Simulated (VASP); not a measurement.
# SiW2 (I4/mcm) in VASP: single point with PBE

Aim: the single point of SiW2 with PBE.

Everything below comes from runs of VASP 6.6.1. Logs are shortened: lines on timing, memory, paths and dates and some standing lists are left out, and cuts for length are marked.

### 1 The cell of the first run

Symmetry: I4/mcm, No. 140, tetragonal system. Conventional cell: a = 5.977 Å, b = 5.977 Å, c = 4.928 Å, α = 90.00°, β = 90.00°, γ = 90.00°. W (site symmetry m2m) has 4 Si at 2.56 Å and 11 W at 2.69 to 3.18 Å within 3.4 Å. Si (site symmetry 422) has 2 Si at 2.46 Å and 8 W at 2.56 Å within 3.3 Å.

### 2 Single point, PBE

INCAR reads:

```
PREC     = Accurate       # precision mode
ENCUT    = 520            # plane-wave cutoff, eV
EDIFF    = 1E-6           # SCF threshold, eV
ISMEAR   = 0              # smearing method
SIGMA    = 0.1            # smearing width, eV
LREAL    = F              # projectors in reciprocal space
LASPH    = T              # aspherical terms in the spheres
NELM     = 100            # most SCF steps
ALGO     = Fast           # electronic algorithm
ISIF     = 2              # what is computed and relaxed
LWAVE    = F              # write WAVECAR
LCHARG   = F              # write CHGCAR
GGA      = PE             # functional
NBANDS   = 41             # bands
```

KPOINTS reads:

```
Automatic mesh
0
Gamma
  10 10 10
```

POSCAR reads:

```
SiW2
1.0
   -2.9882786741      2.9882786741      2.4638601624
    2.9882786741     -2.9882786741      2.4638601624
    2.9882786741      2.9882786741     -2.4638601624
W Si
4 2
Direct
    0.6594110629      0.8405889371      0.5000000000
    0.8405889371      0.3405889371      0.1811778741
    0.3405889371      0.1594110629      0.5000000000
    0.1594110629      0.6594110629      0.8188221259
    0.2500000000      0.2500000000      0.0000000000
    0.7500000000      0.7500000000      0.0000000000
```

Potentials or basis: VASP PAW PBE potentials, release 64 (W_sv, Si).

On the command line:

```sh
$ cat potpaw_PBE.64/W_sv/POTCAR potpaw_PBE.64/Si/POTCAR > POTCAR
$ mpirun -np 1 vasp_std > vasp.out
```

OUTCAR:

```text
PREC = Accurate
   ENCUT = 520
   EDIFF = 1E-6
   ISMEAR = 0
   LREAL = F
   LASPH = T
   NELM = 100
   ISIF = 2
   GGA = PE

 ion  position               nearest neighbor table
   1  0.659  0.841  0.500-   5 2.56   6 2.56   6 2.56   5 2.56   3 2.69   3 2.90   3 2.90   4 3.11
                             2 3.11   4 3.11   2 3.11   4 3.18   2 3.18   2 3.18   4 3.18
   2  0.841  0.341  0.181-   5 2.56   6 2.56   6 2.56   5 2.56   4 2.69   4 2.90   4 2.90   3 3.11
                             1 3.11   1 3.11   3 3.11   3 3.18   1 3.18   1 3.18   3 3.18
   3  0.341  0.159  0.500-   6 2.56   5 2.56   5 2.56   6 2.56   1 2.69   1 2.90   1 2.90   4 3.11
                             2 3.11   4 3.11   2 3.11   4 3.18   2 3.18   4 3.18   2 3.18
   4  0.159  0.659  0.819-   5 2.56   6 2.56   6 2.56   5 2.56   2 2.69   2 2.90   2 2.90   1 3.11
                             3 3.11   3 3.11   1 3.11   1 3.18   3 3.18   3 3.18   1 3.18
   5  0.250  0.250  0.000-   6 2.46   6 2.46   2 2.56   4 2.56   4 2.56   2 2.56   3 2.56   1 2.56
                             1 2.56   3 2.56
   6  0.750  0.750  0.000-   5 2.46   5 2.46   2 2.56   4 2.56   4 2.56   2 2.56   1 2.56   3 2.56
                             1 2.56   3 2.56

  LATTYP: Found a body centered tetragonal cell.
 ALAT       =     5.9765573482
 C/A-ratio  =     0.8245081638

  Lattice vectors:

 A1 = (  -2.9882786741,   2.9882786741,   2.4638601624)
 A2 = (   2.9882786741,  -2.9882786741,   2.4638601624)
 A3 = (   2.9882786741,   2.9882786741,  -2.4638601624)

Analysis of symmetry for initial positions (statically):
=====================================================================
 Subroutine PRICEL returns:
 Original cell was already a primitive cell.

 Routine SETGRP: Setting up the symmetry group for a
 body centered tetragonal supercell.

 Subroutine GETGRP returns: Found 16 space group operations
 (whereof  8 operations were pure point group operations)
 out of a pool of 16 trial point group operations.

The static configuration has the point symmetry C_4h.
 The point group associated with its full space group is D_4h.

Analysis of symmetry for dynamics (positions and initial velocities):
=====================================================================
 Subroutine PRICEL returns:
 Original cell was already a primitive cell.

 Routine SETGRP: Setting up the symmetry group for a
 body centered tetragonal supercell.

 Subroutine GETGRP returns: Found 16 space group operations
 (whereof  8 operations were pure point group operations)
 out of a pool of 16 trial point group operations.

The dynamic configuration has the point symmetry C_4h.
 The point group associated with its full space group is D_4h.

 Subroutine INISYM returns: Found 16 space group operations
 (whereof  8 operations are pure point group operations),
 and found     1 'primitive' translations

----------------------------------------------------------------------------------------

                                     Primitive cell

  volume of cell :      88.0072

  direct lattice vectors                    reciprocal lattice vectors
    -2.988278674  2.988278674  2.463860162     0.000000000  0.167320406  0.202933595
     2.988278674 -2.988278674  2.463860162     0.167320406  0.000000000  0.202933595
     2.988278674  2.988278674 -2.463860162     0.167320406  0.167320406  0.000000000

  length of vectors
     4.891852999  4.891852999  4.891852999     0.263017418  0.263017418  0.236626787

  position of ions in fractional coordinates (direct lattice)
     0.659411063  0.840588937  0.500000000
     0.840588937  0.340588937  0.181177874
     0.340588937  0.159411063  0.500000000
     0.159411063  0.659411063  0.818822126
     0.250000000  0.250000000  0.000000000
     0.750000000  0.750000000  0.000000000

  ion indices of the primitive-cell ions
   primitive index   ion index
                 1           1
                 2           2
                 3           3
                 4           4
                 5           5
                 6           6

----------------------------------------------------------------------------------------

 KPOINTS: Automatic mesh

Automatic generation of k-mesh.
 Grid dimensions read from file:
 generate k-points for:   10   10   10

 Generating k-lattice:

  Cartesian coordinates                     Fractional coordinates (reciprocal lattice)
     0.000000000  0.016732041  0.020293359     0.100000000  0.000000000  0.000000000
     0.016732041  0.000000000  0.020293359     0.000000000  0.100000000  0.000000000
     0.016732041  0.016732041  0.000000000     0.000000000  0.000000000  0.100000000

  Length of vectors
     0.026301742  0.026301742  0.023662679

  Shift w.r.t. Gamma in fractional coordinates (k-lattice)
     0.000000000  0.000000000  0.000000000

 Subroutine IBZKPT returns following result:
 ===========================================

 Found    102 irreducible k-points:

 Following reciprocal coordinates:
            Coordinates               Weight
  0.000000  0.000000  0.000000      1.000000
  0.100000 -0.000000  0.000000      8.000000
  0.200000 -0.000000  0.000000      8.000000
  0.300000  0.000000 -0.000000      8.000000
  0.400000  0.000000 -0.000000      8.000000
  0.500000  0.000000 -0.000000      4.000000
[... 16 lines left out ...]
  0.300000  0.300000  0.000000      8.000000
  0.400000  0.300000 -0.000000     16.000000
 [... further k-points ...]
   k-points           NKPTS =    102   k-points in BZ     NKDIM =    102   number of bands    NBANDS=     41
   number of dos      NEDOS =    301   number of ions     NIONS =      6
   total plane-waves  NPLWV =  46656
   dimension x,y,z NGX =    36 NGY =   36 NGZ =   36
   dimension x,y,z NGXF=    72 NGYF=   72 NGZF=   72
   ions per type =               4   2
   NGX,Y,Z   is equivalent  to a cutoff of  12.23, 12.23, 12.23 a.u.
   NGXF,Y,Z  is equivalent  to a cutoff of  24.47, 24.47, 24.47 a.u.
 SYSTEM =  unknown system
   PREC   = accura    normal or accurate (medium, high low for compatibility)
   ISTART =      0    job   : 0-new  1-cont  2-samecut
   ICHARG =      2    charge: 1-file 2-atom 10-const
   ISPIN  =      1    spin polarized calculation?
   LNONCOLLINEAR =      F non collinear calculations
   LSORBIT =      F    spin-orbit coupling
   LASPH  =      T    aspherical Exc in radial PAW
   ENCUT  =  520.0 eV  38.22 Ry    6.18 a.u.   9.10  9.10  9.10*2*pi/ulx,y,z
   NELM   =    100;   NELMIN=  2; NELMDL= -5     # of ELM steps
   EDIFF  = 0.1E-05   stopping-criterion for ELM
   LREAL  =      F    real-space projection
   EDIFFG = 0.1E-04   stopping-criterion for IOM
   NSW    =      0    number of steps for IOM
   IBRION =     -1    ionic relax: 0-MD 1-quasi-New 2-CG
   NFREE  =      0    steps in history (QN), initial steepest desc. (CG)
   ISIF   =      2    stress and relaxation
   ISYM   =      2    0-nonsym 1-usesym 2-fastsym
   POTIM  = 0.5000    time-step for ionic-motion
   TEBEG  =    0.0;   TEEND  =   0.0 temperature during run
   PSTRESS=    0.0 pullay stress
   NELECT =      64.0000    total number of electrons
   NUPDOWN=      -1.0000    fix difference up-down
   EMIN   =  10.00;   EMAX   =-10.00  energy-range for DOS
   EFERMI =   0.00;   METHOD = LEGACY
   ISMEAR =     0;   SIGMA  =   0.10  broadening in eV -4-tet -1-fermi 0-gaus
   EFERMI_NEDOS =   21; number of points for ismear=-14 and -15
   IALGO  =     68    algorithm
   IMIX   =      4    mixing-type and parameters
     AMIX     =   0.40;   BMIX     =  1.00
     AMIX_MAG =   1.60;   BMIX_MAG =  1.00
  volume/ion in A,a.u.               =      14.67        98.98
  Fermi-wavevector in a.u.,A,eV,Ry     =   1.472184  2.782024 29.488254  2.167326
  Thomas-Fermi vector in A             =   2.587229
   LORBIT       =      0    0 simple, 1 ext, 2 COOP (PROOUT), +10 PAW based schemes
   GGA     = PE    functional components
   LHFCALC =     F    Hartree Fock is set to
   AEXX    =    0.0000 exact exchange contribution
   IVDW    =     0    specifies the selected vdW correction
   LEPSILON=     F    determine dielectric tensor
   LRPA    =     F    only Hartree local field effects (RPA)
 non-spin polarized calculation
 RMM-DIIS sequential band-by-band and
 Gauss-broadening in eV      SIGMA  =   0.10
  energy-cutoff  :      520.00
  volume of cell :       88.01
 maximum number of plane-waves:      2402
   NGX = 19   NGY = 19   NGZ = 19

 number of electron      64.0000000 magnetization

 Free energy of the ion-electron system (eV)
  ---------------------------------------------------
  ext. energy  EPLUGINS =         0.00000000
  ---------------------------------------------------
  free energy    TOTEN  =       -63.50722168 eV

  energy without entropy =      -63.49085185  energy(sigma->0) =      -63.49903676

 E-fermi :  11.5593     XC(G=0): -13.1174

 val. band max:       11.5569467758   @ k =  -0.1000   0.1000   0.0000
 cond. band min:      11.5642009200   @ k =   0.5000   0.2000   0.1000
 fundamental gap:      0.0072541442
 Fermi energy:        11.5593024996

 k-point     1 :       0.0000    0.0000    0.0000
  band No.  band energies     occupation
      1     -62.5528      2.00000
      2     -62.5146      2.00000
      3     -62.4700      2.00000
      4     -62.4700      2.00000
      5     -26.9570      2.00000
      6     -26.9570      2.00000
[... 33 lines left out ...]
     40      16.6388      0.00000
     41      16.7190      0.00000

 k-point     2 :       0.1000   -0.0000    0.0000
  band No.  band energies     occupation
      1     -62.5509      2.00000
      2     -62.5144      2.00000
      3     -62.4712      2.00000
      4     -62.4710      2.00000
      5     -26.9803      2.00000
      6     -26.9777      2.00000
[... 33 lines left out ...]
     40      16.3280      0.00000
     41      16.5809      0.00000

 k-point     3 :       0.2000   -0.0000    0.0000
  band No.  band energies     occupation
      1     -62.5455      2.00000
      2     -62.5138      2.00000
      3     -62.4745      2.00000
      4     -62.4738      2.00000
      5     -27.0116      2.00000
      6     -27.0108      2.00000
[... 33 lines left out ...]
     40      15.6416      0.00000
     41      16.2371      0.00000

 k-point     4 :       0.3000    0.0000   -0.0000
  band No.  band energies     occupation
      1     -62.5374      2.00000
      2     -62.5135      2.00000
      3     -62.4792      2.00000
      4     -62.4777      2.00000
      5     -27.0385      2.00000
      6     -27.0383      2.00000
[... 825 lines left out ...]
     40      15.8669      0.00000
     41      16.1161      0.00000

 k-point    23 :       0.3000    0.3000    0.0000
  band No.  band energies     occupation
      1     -62.5213      2.00000
      2     -62.5153      2.00000
      3     -62.4890      2.00000
      4     -62.4822      2.00000
      5     -27.0634      2.00000
      6     -26.9867      2.00000
[... 33 lines left out ...]
     40      15.0960      0.00000
     41      15.7024      0.00000

 k-point    24 :       0.4000    0.3000   -0.0000
  band No.  band energies     occupation
      1     -62.5272      2.00000
      2     -62.5100      2.00000
      3     -62.4922      2.00000
      4     -62.4783      2.00000
      5     -27.0473      2.00000
      6     -26.9821      2.00000
[... 33 lines left out ...]
     40      14.9822      0.00000
     41      15.7526      0.00000

 [... further k-points ...]

------------------------ aborting loop because EDIFF is reached ----------------------------------------

  FORCE on cell =-STRESS in cart. coord.  units (eV):
  Direction    XX          YY          ZZ          XY          YZ          ZX
  --------------------------------------------------------------------------------------
  -------------------------------------------------------------------------------------
  Total        0.1165482      0.1165482      0.0500972      0.0000000      0.0000000      0.0000000
  in kB        2.1217686      2.1217686      0.9120232      0.0000000      0.0000000      0.0000000
  external PRESSURE =       1.7185201 kB  Pullay stress =       0.0000000 kB

 VOLUME and BASIS-vectors are now :
 -----------------------------------------------------------------------------
  energy-cutoff  :      520.00
  volume of cell :       88.01
      direct lattice vectors                 reciprocal lattice vectors
    -2.988278674  2.988278674  2.463860162     0.000000000  0.167320406  0.202933595
     2.988278674 -2.988278674  2.463860162     0.167320406  0.000000000  0.202933595
     2.988278674  2.988278674 -2.463860162     0.167320406  0.167320406  0.000000000

 POSITION                                       TOTAL-FORCE (eV/Angst)
 -----------------------------------------------------------------------------------
      2.03555      0.95273      2.46386         0.001210     -0.001210      0.000000
     -0.95273      2.03555      2.46386         0.001210      0.001210     -0.000000
      0.95273      2.03555      0.00000        -0.001210      0.001210      0.000000
      3.94101      0.95273     -0.00000        -0.001210     -0.001210      0.000000
      0.00000      0.00000      1.23193         0.000000      0.000000      0.000000
      0.00000      0.00000      3.69579         0.000000     -0.000000      0.000000
 -----------------------------------------------------------------------------------
    total drift:                               -0.000000     -0.000000     -0.000000

  FREE ENERGIE OF THE ION-ELECTRON SYSTEM (eV)
  ---------------------------------------------------
  free  energy   TOTEN  =       -63.5072216800 eV

  energy  without entropy=      -63.4908518480  energy(sigma->0) =      -63.49903676
```

Run time: 9.5 min. Hardware: 1 thread of Intel Xeon 8259CL, shared host; peak memory 0.4 GiB.

Results:

```
Free energy            : -63.5072 eV
Pressure               : 0.2 GPa
Band gap on the k mesh : zero (bands 32 and 33 overlap by 1.38 eV)
```

Caveat: spin-orbit coupling is left out, which moves the levels of the heavy elements.
